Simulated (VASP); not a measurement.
Input of a VASP 6.6.1 run:

File INCAR:

```
PREC = Accurate
ENCUT = 520
EDIFF = 1E-6
ISMEAR = 0
SIGMA = 0.02
LREAL = False
LASPH = True
NELM = 100
ALGO = Normal
ISIF = 2
LWAVE = False
LCHARG = False
GGA = PS
NBANDS = 28
```

File KPOINTS:

```
Automatic mesh
0
Gamma
  8 8 8
```

Contents of POSCAR:

```
BaTiO3
1.0
    3.9698693310      0.0000000000      0.0000000000
    0.0000000000      3.9698693310      0.0000000000
    0.0000000000      0.0000000000      4.0095680243
Ba Ti O
1 1 3
Direct
    0.5000000000      0.5000000000      0.5000000000
    0.0000000000      0.0000000000      0.0000000000
    0.5000000000      0.0000000000      0.0000000000
    0.0000000000      0.5000000000      0.0000000000
    0.0000000000      0.0000000000      0.5000000000
```

Potentials or basis: VASP PAW PBE potentials, release 64 (Ba_sv, Ti_sv, O).

The run is started by

```sh
$ cat potpaw_PBE.64/Ba_sv/POTCAR potpaw_PBE.64/Ti_sv/POTCAR potpaw_PBE.64/O/POTCAR > POTCAR
$ mpirun -np 1 vasp_std > vasp.out
```

Problem. Predict the band gap on the k mesh.

Solution. 1.71 eV (least direct gap 1.85 eV).

Problem. Predict the pressure.

Solution. 0.2 GPa.

Stress tensor (GPa, compression positive):
```
 0.89  0.00  0.00
 0.00  0.89  0.00
 0.00  0.00 -1.13
```

Caveat: the PAW data sets were made with another functional, which shifts forces and pressure a little; spin-orbit coupling is left out, which moves the levels of the heavy elements. A k mesh can miss the band edges.

Timing: the PBEsol single point behind this (5 atoms in its input) took 51 s on one MPI rank of Intel Xeon 6975P-C (Granite Rapids). The host was shared with other jobs, which can slow a run.
